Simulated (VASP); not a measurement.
# In3GaAs4 (P4/mmm) in VASP: further runs

Runs on In3GaAs4. Level: PBE. Tasks: single point.

Everything below comes from runs of VASP 6.6.1. Logs are shortened: lines on timing, memory, paths and dates and some standing lists are left out, and cuts for length are marked.

### Step 1. The cell of the first run

It takes space group P4/mmm (No. 123, tetragonal). The conventional cell has a = 4.058 Å, b = 4.058 Å, c = 11.203 Å, α = 90.00°, β = 90.00°, γ = 90.00°. In (site symmetry 4mm) has 5 As at 2.75 to 2.87 Å and 1 Ga at 2.86 Å within 3.6 Å. In (site symmetry 4/mmm) has 4 Ga at 2.87 Å and 2 As at 2.94 Å within 3.8 Å. Ga (site symmetry 4/mmm) has 6 In at 2.86 to 2.87 Å within 3.8 Å. Within 3.5 Å of As (site symmetry 4mm) lie 1 As at 2.67 Å and 5 In at 2.87 to 2.94 Å. As (site symmetry 4/mmm) has 6 As at 2.67 to 2.87 Å within 3.5 Å. Within 3.6 Å of As (site symmetry 4/mmm) lie 2 In at 2.75 Å and 4 As at 2.87 Å.

The cell was generated, and may not be a known phase.

### Step 2. Single point, PBE

INCAR

```
SYSTEM = In3GaAs4
PREC = Accurate
ENCUT = 500
EDIFF = 1E-6
ISMEAR = 0
SIGMA = 0.2
LREAL = .False.
LASPH = .True.
NELM = 120
ALGO = Normal
ISIF = 2
LWAVE = .False.
LCHARG = .True.
GGA = PE
LELF = .True.
LVHAR = .True.
NBANDS = 46
GGA_COMPAT = .False.
```

KPOINTS

```
Automatic mesh
0
Gamma
  4 4 2
  0 0 0
```

POSCAR

```
In3GaAs4
1.0
    4.0582260774      0.0000000000      0.0000000000
    0.0000000000      4.0582260774      0.0000000000
    0.0000000000      0.0000000000     11.2025403873
In Ga As
3 1 4
Direct
    0.0000000000      0.0000000000      0.2549156725
    0.0000000000      0.0000000000      0.7450843275
    0.5000000000      0.5000000000      0.0000000000
    0.0000000000      0.0000000000      0.0000000000
    0.5000000000      0.5000000000      0.7379225666
    0.5000000000      0.5000000000      0.2620774334
    0.5000000000      0.5000000000      0.5000000000
    0.0000000000      0.0000000000      0.5000000000
```

Potentials or basis: VASP PAW PBE potentials, release 64 (In_d, Ga_d, As).

Launch:

```bash
$ cat potpaw_PBE.64/In_d/POTCAR potpaw_PBE.64/Ga_d/POTCAR potpaw_PBE.64/As/POTCAR > POTCAR
$ mpirun -np 1 vasp_std > vasp.out
```

OUTCAR:

```text
SYSTEM = In3GaAs4
   PREC = Accurate
   ENCUT = 500
   EDIFF = 1E-6
   ISMEAR = 0
   LREAL = .False.
   LASPH = .True.
   NELM = 120
   ISIF = 2
   GGA = PE

 ion  position               nearest neighbor table
   1  0.000  0.000  0.255-   8 2.75   4 2.86   6 2.87   6 2.87   6 2.87   6 2.87
   2  0.000  0.000  0.745-   8 2.75   4 2.86   5 2.87   5 2.87   5 2.87   5 2.87
   3  0.500  0.500  0.000-   4 2.87   4 2.87   4 2.87   4 2.87   6 2.94   5 2.94
   4  0.000  0.000  0.000-   1 2.86   2 2.86   3 2.87   3 2.87   3 2.87   3 2.87
   5  0.500  0.500  0.738-   7 2.67   2 2.87   2 2.87   2 2.87   2 2.87   3 2.94
   6  0.500  0.500  0.262-   7 2.67   1 2.87   1 2.87   1 2.87   1 2.87   3 2.94
   7  0.500  0.500  0.500-   5 2.67   6 2.67   8 2.87   8 2.87   8 2.87   8 2.87
   8  0.000  0.000  0.500-   1 2.75   2 2.75   7 2.87   7 2.87   7 2.87   7 2.87

  LATTYP: Found a simple tetragonal cell.
 ALAT       =     4.0582260774
 C/A-ratio  =     2.7604525164

  Lattice vectors:

 A1 = (   4.0582260774,   0.0000000000,   0.0000000000)
 A2 = (   0.0000000000,   4.0582260774,   0.0000000000)
 A3 = (   0.0000000000,   0.0000000000,  11.2025403873)

Analysis of symmetry for initial positions (statically):
=====================================================================
 Subroutine PRICEL returns:
 Original cell was already a primitive cell.

 Routine SETGRP: Setting up the symmetry group for a
 simple tetragonal supercell.

 Subroutine GETGRP returns: Found 16 space group operations
 (whereof 16 operations were pure point group operations)
 out of a pool of 16 trial point group operations.

The static configuration has the point symmetry D_4h.

Analysis of symmetry for dynamics (positions and initial velocities):
=====================================================================
 Subroutine PRICEL returns:
 Original cell was already a primitive cell.

 Routine SETGRP: Setting up the symmetry group for a
 simple tetragonal supercell.

 Subroutine GETGRP returns: Found 16 space group operations
 (whereof 16 operations were pure point group operations)
 out of a pool of 16 trial point group operations.

The dynamic configuration has the point symmetry D_4h.

 Subroutine INISYM returns: Found 16 space group operations
 (whereof 16 operations are pure point group operations),
 and found     1 'primitive' translations

----------------------------------------------------------------------------------------

                                     Primitive cell

  volume of cell :     184.4969

  direct lattice vectors                    reciprocal lattice vectors
     4.058226077  0.000000000  0.000000000     0.246413083  0.000000000  0.000000000
     0.000000000  4.058226077  0.000000000     0.000000000  0.246413083  0.000000000
     0.000000000  0.000000000 11.202540387     0.000000000  0.000000000  0.089265467

  length of vectors
     4.058226077  4.058226077 11.202540387     0.246413083  0.246413083  0.089265467

  position of ions in fractional coordinates (direct lattice)
     0.000000000  0.000000000  0.254915672
     0.000000000  0.000000000  0.745084328
     0.500000000  0.500000000  0.000000000
     0.000000000  0.000000000  0.000000000
     0.500000000  0.500000000  0.737922567
     0.500000000  0.500000000  0.262077433
     0.500000000  0.500000000  0.500000000
     0.000000000  0.000000000  0.500000000

  ion indices of the primitive-cell ions
   primitive index   ion index
                 1           1
                 2           2
                 3           3
                 4           4
                 5           5
                 6           6
                 7           7
                 8           8

----------------------------------------------------------------------------------------

 KPOINTS: Automatic mesh

Automatic generation of k-mesh.
 Grid dimensions read from file:
 generate k-points for:    4    4    2

 Generating k-lattice:

  Cartesian coordinates                     Fractional coordinates (reciprocal lattice)
     0.061603271  0.000000000  0.000000000     0.250000000  0.000000000  0.000000000
     0.000000000  0.061603271  0.000000000     0.000000000  0.250000000  0.000000000
     0.000000000  0.000000000  0.044632734     0.000000000  0.000000000  0.500000000

  Length of vectors
     0.061603271  0.061603271  0.044632734

  Shift w.r.t. Gamma in fractional coordinates (k-lattice)
     0.000000000  0.000000000  0.000000000

 Subroutine IBZKPT returns following result:
 ===========================================

 Found     12 irreducible k-points:

 Following reciprocal coordinates:
            Coordinates               Weight
  0.000000  0.000000  0.000000      1.000000
  0.250000  0.000000  0.000000      4.000000
  0.500000  0.000000  0.000000      2.000000
  0.250000  0.250000  0.000000      4.000000
  0.500000  0.250000  0.000000      4.000000
  0.500000  0.500000  0.000000      1.000000
  0.000000  0.000000  0.500000      1.000000
  0.250000  0.000000  0.500000      4.000000
  0.500000  0.000000  0.500000      2.000000
  0.250000  0.250000  0.500000      4.000000
  0.500000  0.250000  0.500000      4.000000
  0.500000  0.500000  0.500000      1.000000
   k-points           NKPTS =     12   k-points in BZ     NKDIM =     12   number of bands    NBANDS=     46
   number of dos      NEDOS =    301   number of ions     NIONS =      8
   total plane-waves  NPLWV =  75600
   dimension x,y,z NGX =    30 NGY =   30 NGZ =   84
   dimension x,y,z NGXF=    60 NGYF=   60 NGZF=  168
   ions per type =               3   1   4
   NGX,Y,Z   is equivalent  to a cutoff of  12.29, 12.29, 12.47 a.u.
   NGXF,Y,Z  is equivalent  to a cutoff of  24.58, 24.58, 24.93 a.u.
 SYSTEM =  In3GaAs4
   PREC   = accura    normal or accurate (medium, high low for compatibility)
   ISTART =      0    job   : 0-new  1-cont  2-samecut
   ICHARG =      2    charge: 1-file 2-atom 10-const
   ISPIN  =      1    spin polarized calculation?
   LNONCOLLINEAR =      F non collinear calculations
   LSORBIT =      F    spin-orbit coupling
   LASPH  =      T    aspherical Exc in radial PAW
   ENCUT  =  500.0 eV  36.75 Ry    6.06 a.u.   7.40  7.40 20.42*2*pi/ulx,y,z
   NELM   =    120;   NELMIN=  2; NELMDL= -5     # of ELM steps
   EDIFF  = 0.1E-05   stopping-criterion for ELM
   LREAL  =      F    real-space projection
   EDIFFG = 0.1E-04   stopping-criterion for IOM
   NSW    =      0    number of steps for IOM
   IBRION =     -1    ionic relax: 0-MD 1-quasi-New 2-CG
   NFREE  =      0    steps in history (QN), initial steepest desc. (CG)
   ISIF   =      2    stress and relaxation
   ISYM   =      2    0-nonsym 1-usesym 2-fastsym
   POTIM  = 0.5000    time-step for ionic-motion
   TEBEG  =    0.0;   TEEND  =   0.0 temperature during run
   PSTRESS=    0.0 pullay stress
   NELECT =      72.0000    total number of electrons
   NUPDOWN=      -1.0000    fix difference up-down
   EMIN   =  10.00;   EMAX   =-10.00  energy-range for DOS
   EFERMI =   0.00;   METHOD = LEGACY
   ISMEAR =     0;   SIGMA  =   0.20  broadening in eV -4-tet -1-fermi 0-gaus
   EFERMI_NEDOS =   21; number of points for ismear=-14 and -15
   IALGO  =     38    algorithm
   IMIX   =      4    mixing-type and parameters
     AMIX     =   0.40;   BMIX     =  1.00
     AMIX_MAG =   1.60;   BMIX_MAG =  1.00
  volume/ion in A,a.u.               =      23.06       155.63
  Fermi-wavevector in a.u.,A,eV,Ry     =   1.196344  2.260762 19.473181  1.431238
  Thomas-Fermi vector in A             =   2.332286
   LORBIT       =      0    0 simple, 1 ext, 2 COOP (PROOUT), +10 PAW based schemes
   GGA     = PE    functional components
   LHFCALC =     F    Hartree Fock is set to
   AEXX    =    0.0000 exact exchange contribution
   IVDW    =     0    specifies the selected vdW correction
   LEPSILON=     F    determine dielectric tensor
   LRPA    =     F    only Hartree local field effects (RPA)
 non-spin polarized calculation
 Gauss-broadening in eV      SIGMA  =   0.20
  energy-cutoff  :      500.00
  volume of cell :      184.50
 maximum number of plane-waves:      4752
 NGX is ok and might be reduce to    30

 number of electron      71.9999998 magnetization

 Free energy of the ion-electron system (eV)
  ---------------------------------------------------
  ext. energy  EPLUGINS =         0.00000000
  ---------------------------------------------------
  free energy    TOTEN  =       -28.88248190 eV

  energy without entropy =      -28.82951031  energy(sigma->0) =      -28.85599610

 E-fermi :   5.8619     XC(G=0): -10.1610

 val. band max:        5.8022048646   @ k =   0.5000   0.2500   0.0000
 cond. band min:       5.9328792838   @ k =   0.5000   0.0000   0.5000
 fundamental gap:      0.1306744192
 Fermi energy:         5.8619230925

 k-point     1 :       0.0000    0.0000    0.0000
  band No.  band energies     occupation
      1      -9.3394      2.00000
      2      -9.2175      2.00000
      3      -9.1845      2.00000
      4      -9.0876      2.00000
      5      -9.0876      2.00000
      6      -8.8857      2.00000
[... 38 lines left out ...]
     45      10.5637      0.00000
     46      11.2260      0.00000

 k-point     2 :       0.2500    0.0000    0.0000
  band No.  band energies     occupation
      1      -9.2491      2.00000
      2      -9.1907      2.00000
      3      -9.1272      2.00000
      4      -9.0806      2.00000
      5      -9.0750      2.00000
      6      -8.8564      2.00000
[... 38 lines left out ...]
     45      10.8994      0.00000
     46      11.0295      0.00000

 k-point     3 :       0.5000    0.0000    0.0000
  band No.  band energies     occupation
      1      -9.1644      2.00000
      2      -9.0955      2.00000
      3      -9.0723      2.00000
      4      -9.0613      2.00000
      5      -9.0561      2.00000
      6      -8.8337      2.00000
[... 38 lines left out ...]
     45       9.3578      0.00000
     46       9.7283      0.00000

 k-point     4 :       0.2500    0.2500    0.0000
  band No.  band energies     occupation
      1      -9.2525      2.00000
      2      -9.1469      2.00000
      3      -9.0999      2.00000
      4      -9.0893      2.00000
      5      -9.0676      2.00000
      6      -8.8387      2.00000
[... 332 lines left out ...]
     45      10.5516      0.00000
     46      10.9911      0.00000

 k-point    11 :       0.5000    0.2500    0.5000
  band No.  band energies     occupation
      1      -9.1987      2.00000
      2      -9.1615      2.00000
      3      -9.0936      2.00000
      4      -9.0892      2.00000
      5      -9.0480      2.00000
      6      -8.8317      2.00000
[... 38 lines left out ...]
     45      11.2980      0.00000
     46      11.6646      0.00000

 k-point    12 :       0.5000    0.5000    0.5000
  band No.  band energies     occupation
      1      -9.2364      2.00000
      2      -9.2102      2.00000
      3      -9.1133      2.00000
      4      -9.1133      2.00000
      5      -9.0395      2.00000
      6      -8.8516      2.00000
[... 38 lines left out ...]
     45      10.6686      0.00000
     46      11.7010      0.00000

------------------------ aborting loop because EDIFF is reached ----------------------------------------

  FORCE on cell =-STRESS in cart. coord.  units (eV):
  Direction    XX          YY          ZZ          XY          YZ          ZX
  --------------------------------------------------------------------------------------
  -------------------------------------------------------------------------------------
  Total       -0.0111670     -0.0111670      0.6369966      0.0000000      0.0000000      0.0000000
  in kB       -0.0969748     -0.0969748      5.5317009      0.0000000      0.0000000      0.0000000
  external PRESSURE =       1.7792505 kB  Pullay stress =       0.0000000 kB

 VOLUME and BASIS-vectors are now :
 -----------------------------------------------------------------------------
  energy-cutoff  :      500.00
  volume of cell :      184.50
      direct lattice vectors                 reciprocal lattice vectors
     4.058226077  0.000000000  0.000000000     0.246413083  0.000000000  0.000000000
     0.000000000  4.058226077  0.000000000     0.000000000  0.246413083  0.000000000
     0.000000000  0.000000000 11.202540387     0.000000000  0.000000000  0.089265467

 POSITION                                       TOTAL-FORCE (eV/Angst)
 -----------------------------------------------------------------------------------
      0.00000      0.00000      2.85570         0.000000      0.000000      0.001454
      0.00000      0.00000      8.34684         0.000000     -0.000000     -0.001454
      2.02911      2.02911      0.00000        -0.000000     -0.000000      0.000000
      0.00000      0.00000      0.00000        -0.000000     -0.000000      0.000000
      2.02911      2.02911      8.26661         0.000000     -0.000000     -0.002311
      2.02911      2.02911      2.93593        -0.000000      0.000000      0.002311
      2.02911      2.02911      5.60127        -0.000000     -0.000000      0.000000
      0.00000      0.00000      5.60127        -0.000000     -0.000000      0.000000
 -----------------------------------------------------------------------------------
    total drift:                                0.000000      0.000000      0.000000

  FREE ENERGIE OF THE ION-ELECTRON SYSTEM (eV)
  ---------------------------------------------------
  free  energy   TOTEN  =       -28.8824818982 eV

  energy  without entropy=      -28.8295103100  energy(sigma->0) =      -28.85599610
```

It took 1.8 min on 1 thread of Intel Xeon (Emerald Rapids), shared host; peak memory 0.3 GiB.

Results:

```
Free energy            : -28.8825 eV
Pressure               : 0.2 GPa
Band gap on the k mesh : zero (bands 36 and 37 overlap by 2.35 eV)
```

Forces in eV/Å, atoms in the order of the input:
```
In   0.000  0.000  0.001
In   0.000  0.000 -0.001
In   0.000  0.000  0.000
Ga   0.000  0.000  0.000
As   0.000  0.000 -0.002
As   0.000  0.000  0.002
As   0.000  0.000  0.000
As   0.000  0.000  0.000
```

Stress tensor (GPa, compression positive):
```
-0.01  0.00  0.00
 0.00 -0.01  0.00
 0.00  0.00  0.55
```

Caveat: the k points lie up to 0.39 Å⁻¹ apart, too coarse for converged energies and pressures of a metal; spin-orbit coupling is left out, which moves the levels of the heavy elements.

### Step 3. Single point, PBE

This run uses another cell than the first one, of 23.51 Å³/atom.

INCAR

```
  PREC = Accurate
  ENCUT = 500
  EDIFF = 1E-6
  ISMEAR = 0
  SIGMA = 0.2
  LREAL = F
  LASPH = T
  NELM = 120
  ALGO = Normal
  ISIF = 2
  LWAVE = F
  LCHARG = F
  GGA = PE
  NBANDS = 46
  GGA_COMPAT = F
```

KPOINTS

```
regular mesh
0
Gamma
  4 4 2
```

POSCAR

```
In3GaAs4
1.0
    4.0546695698      0.0000000000      0.0000000000
    0.0000000000      4.0546695698      0.0000000000
    0.0000000000      0.0000000000     11.4379910997
In Ga As
3 1 4
Direct
    0.5000000000      0.5000000000      0.7661071527
    0.5000000000      0.5000000000      0.2338928473
    0.5000000000      0.5000000000      0.5000000000
    0.0000000000      0.0000000000      0.0000000000
    0.5000000000      0.5000000000      0.0000000000
    0.0000000000      0.0000000000      0.7377396051
    0.0000000000      0.0000000000      0.2622603949
    0.0000000000      0.0000000000      0.5000000000
```

Potentials or basis: VASP PAW PBE potentials, release 64 (In_d, Ga_d, As).

Launch:

```bash
$ cat potpaw_PBE.64/In_d/POTCAR potpaw_PBE.64/Ga_d/POTCAR potpaw_PBE.64/As/POTCAR > POTCAR
$ mpirun -np 1 vasp_std > vasp.out
```

It took 1.9 min on 1 thread of Intel Xeon 8481C, shared host; peak memory 0.31 GiB.

The run converged. Its results:

| Property | Result |
| --- | --- |
| Free energy | -28.9212 eV |
| Pressure | 0.0 GPa |
| Largest force | 0.016 eV/Å |
| Band gap on the k mesh | zero (bands 36 and 37 overlap by 3.31 eV) |

Forces on the atoms (eV/Å):
```
In   0.000  0.000 -0.014
In   0.000  0.000  0.014
In   0.000  0.000  0.000
Ga   0.000  0.000  0.000
As   0.000  0.000  0.000
As   0.000  0.000  0.016
As   0.000  0.000 -0.016
As   0.000  0.000  0.000
```

Levels at points of the mesh, in eV from the Fermi level:
```csv
k point,band 34,band 35,band 36,band 37,band 38,band 39,band 40,band 41
"(0.00, 0.00, 0.00)",-1.47,-1.30,-1.10,-0.15,-0.15,0.33,1.46,3.67
"(0.50, 0.00, 0.00)",-0.02,0.75,1.14,1.24,1.55,1.65,2.40,2.40
"(0.50, 0.50, 0.00)",-3.23,-2.24,-2.24,-2.03,-1.61,0.79,1.85,3.48
"(0.00, 0.00, 0.50)",-1.06,-0.63,-0.63,-0.59,-0.59,1.37,2.14,3.52
"(0.50, 0.00, 0.50)",-0.09,0.23,0.86,1.49,1.50,1.79,2.06,2.34
"(0.50, 0.50, 0.50)",-2.92,-2.74,-2.74,-2.16,-1.02,0.44,1.59,4.15
```

Caveat: the k points lie up to 0.39 Å⁻¹ apart, too coarse for converged energies and pressures of a metal; spin-orbit coupling is left out, which moves the levels of the heavy elements.

The gap in the log of VASP goes by the Fermi energy; the results here count the filled bands.